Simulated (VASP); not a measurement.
Set up this calculation in VASP 6.6.1, as the native input.

```
Task                   : single point
Functional             : r2SCAN
Potentials or basis    : VASP PAW PBE potentials, release 64 (Ga_d, B, As)
Cutoff                 : 520 eV
k mesh                 : 1 × 1 × 1, shifted
Occupations            : fermi-dirac, width 0.05 eV
Spin                   : no spin polarisation
Dipole correction      : no
Further INCAR settings : LREAL = Auto; ALGO = Normal; EDIFF = 1e-06; NBANDS = 296; ISYM = 0
```

Ga13B3As16:

```
CELL_PARAMETERS angstrom
10.98016 0.00000 0.00000
0.00000 10.98016 0.00000
0.00000 0.00000 10.98016
ATOMIC_POSITIONS crystal
Ga 0.00346 0.00130 0.99850
Ga 0.98592 0.99959 0.49968
Ga 0.99402 0.50160 0.00622
Ga 0.98531 0.49856 0.49679
Ga 0.50020 0.99293 0.00606
Ga 0.50467 0.50520 0.01005
Ga 0.24728 0.24936 0.99877
Ga 0.26342 0.24987 0.50101
Ga 0.25628 0.75053 0.00616
Ga 0.26346 0.75195 0.49828
Ga 0.75123 0.25746 0.00573
Ga 0.74602 0.74633 0.01089
Ga 0.25864 0.99360 0.25590
Ga 0.25581 0.00211 0.74458
Ga 0.25903 0.50468 0.25620
Ga 0.25553 0.50111 0.74488
Ga 0.74329 0.99656 0.26027
Ga 0.74511 0.99893 0.73533
Ga 0.74598 0.49891 0.73628
Ga 0.99050 0.25847 0.25664
Ga 0.99384 0.24937 0.74375
Ga 0.98995 0.74571 0.25570
Ga 0.99360 0.74967 0.74415
Ga 0.50694 0.25251 0.25989
Ga 0.50523 0.25132 0.73622
Ga 0.50517 0.75044 0.73697
B 0.50884 0.99354 0.49284
B 0.51473 0.50522 0.49027
B 0.73752 0.25392 0.49153
B 0.73177 0.74175 0.48900
B 0.73832 0.50609 0.26693
B 0.50990 0.74099 0.26663
As 0.12440 0.12568 0.13266
As 0.12448 0.12480 0.62152
As 0.12508 0.62562 0.13072
As 0.12438 0.62472 0.61940
As 0.62559 0.12524 0.12743
As 0.62328 0.12402 0.59226
As 0.62572 0.62571 0.15954
As 0.62400 0.62379 0.59775
As 0.37562 0.37186 0.12817
As 0.39705 0.39642 0.60585
As 0.39601 0.85319 0.14799
As 0.39482 0.89369 0.61114
As 0.85441 0.39802 0.14758
As 0.85420 0.35522 0.60790
As 0.87493 0.87912 0.12816
As 0.85103 0.85213 0.60309
As 0.39548 0.10896 0.38761
As 0.37917 0.12593 0.87358
As 0.40475 0.62326 0.37823
As 0.38063 0.62774 0.87312
As 0.85443 0.14155 0.38712
As 0.87126 0.12411 0.87317
As 0.84366 0.62652 0.37600
As 0.86874 0.62273 0.87296
As 0.12873 0.37739 0.37842
As 0.12033 0.37622 0.87140
As 0.12112 0.87286 0.37721
As 0.12915 0.87361 0.87104
As 0.63414 0.38865 0.38594
As 0.62447 0.37832 0.87345
As 0.61469 0.86091 0.38475
As 0.62594 0.87225 0.87315
```

One way to write it, as run:

POSCAR

```
Ga13B3As16
1.0
   10.9801570000      0.0000000000      0.0000000000
    0.0000000000     10.9801570000      0.0000000000
    0.0000000000      0.0000000000     10.9801570000
Ga B As
26 6 32
Direct
    0.0034560000      0.0013050000      0.9985010000
    0.9859230000      0.9995880000      0.4996800000
    0.9940220000      0.5015950000      0.0062150000
    0.9853110000      0.4985560000      0.4967900000
    0.5001970000      0.9929270000      0.0060630000
    0.5046690000      0.5051960000      0.0100450000
    0.2472840000      0.2493630000      0.9987720000
    0.2634240000      0.2498740000      0.5010130000
    0.2562850000      0.7505270000      0.0061610000
    0.2634560000      0.7519500000      0.4982770000
    0.7512350000      0.2574570000      0.0057340000
    0.7460200000      0.7463350000      0.0108940000
    0.2586400000      0.9936030000      0.2558990000
    0.2558070000      0.0021120000      0.7445790000
    0.2590250000      0.5046770000      0.2561950000
    0.2555250000      0.5011110000      0.7448800000
    0.7432880000      0.9965600000      0.2602740000
    0.7451150000      0.9989320000      0.7353320000
    0.7459780000      0.4989120000      0.7362800000
    0.9905040000      0.2584690000      0.2566390000
    0.9938410000      0.2493650000      0.7437460000
    0.9899490000      0.7457130000      0.2557000000
    0.9936010000      0.7496720000      0.7441490000
    0.5069420000      0.2525100000      0.2598940000
    0.5052350000      0.2513210000      0.7362160000
    0.5051700000      0.7504390000      0.7369740000
    0.5088410000      0.9935360000      0.4928410000
    0.5147340000      0.5052210000      0.4902680000
    0.7375150000      0.2539220000      0.4915300000
    0.7317670000      0.7417500000      0.4890020000
    0.7383220000      0.5060900000      0.2669250000
    0.5098990000      0.7409850000      0.2666250000
    0.1243990000      0.1256770000      0.1326610000
    0.1244790000      0.1248050000      0.6215250000
    0.1250810000      0.6256190000      0.1307170000
    0.1243770000      0.6247180000      0.6194010000
    0.6255880000      0.1252350000      0.1274300000
    0.6232770000      0.1240200000      0.5922640000
    0.6257250000      0.6257120000      0.1595360000
    0.6239980000      0.6237850000      0.5977460000
    0.3756210000      0.3718630000      0.1281740000
    0.3970520000      0.3964230000      0.6058490000
    0.3960100000      0.8531940000      0.1479950000
    0.3948190000      0.8936870000      0.6111370000
    0.8544090000      0.3980150000      0.1475830000
    0.8542040000      0.3552210000      0.6079000000
    0.8749320000      0.8791180000      0.1281580000
    0.8510350000      0.8521260000      0.6030940000
    0.3954760000      0.1089610000      0.3876120000
    0.3791690000      0.1259270000      0.8735780000
    0.4047460000      0.6232600000      0.3782260000
    0.3806330000      0.6277390000      0.8731240000
    0.8544280000      0.1415470000      0.3871210000
    0.8712550000      0.1241140000      0.8731680000
    0.8436580000      0.6265230000      0.3759960000
    0.8687370000      0.6227300000      0.8729550000
    0.1287260000      0.3773880000      0.3784210000
    0.1203290000      0.3762250000      0.8713980000
    0.1211190000      0.8728590000      0.3772080000
    0.1291500000      0.8736100000      0.8710420000
    0.6341390000      0.3886450000      0.3859440000
    0.6244660000      0.3783230000      0.8734550000
    0.6146920000      0.8609110000      0.3847480000
    0.6259390000      0.8722500000      0.8731490000
```

INCAR.step1

```
SYSTEM = Ga13B3As16
PREC = Accurate ; ENCUT = 520
ISMEAR = -1 ; SIGMA = 0.05
LREAL = Auto ; LASPH = .True.
NELM = 80 ; ISYM = 0
NBANDS = 296 ; GGA = PE
ALGO = Normal ; EDIFF = 1E-4
LWAVE = .True. ; LCHARG = .False.
LUSENCCL = .False.
```

INCAR.step2

```
SYSTEM = Ga13B3As16
PREC = Accurate ; ENCUT = 520
EDIFF = 1E-6 ; ISMEAR = -1
SIGMA = 0.05 ; LREAL = Auto
LASPH = .True. ; NELM = 80
ALGO = Normal ; ISIF = 2
LWAVE = .False. ; LCHARG = .False.
METAGGA = R2SCAN ; LMIXTAU = .True.
ISYM = 0 ; NBANDS = 296
ISTART = 1 ; LUSENCCL = .False.
```

KPOINTS

```
Automatic mesh
0
Gamma
  1 1 1
  0.25 0.25 0.25
```

Potentials or basis: VASP PAW PBE potentials, release 64 (Ga_d, B, As).

The run is started by

```sh
$ cat potpaw_PBE.64/Ga_d/POTCAR potpaw_PBE.64/B/POTCAR potpaw_PBE.64/As/POTCAR > POTCAR
$ cp INCAR.step1 INCAR
$ mpirun -np 1 vasp_std > vasp.out
$ cp INCAR.step2 INCAR
$ mpirun -np 1 vasp_std > vasp.out
```

Results of the run:

```yaml
Pressure: 0.6 GPa
Largest_force: 0.325 eV/Å
Band_gap_on_the_k_mesh: 1.50 eV
```

Caveat: the PAW data sets were made with another functional, which shifts forces and pressure a little; a shifted mesh leaves out Γ, where band edges can lie.

Wall time 11 min on 1 × NVIDIA H100 80GB with 1 thread of AMD EPYC 7R13 Processor (Zen 3) (shared host), peak memory 2.6 GiB.
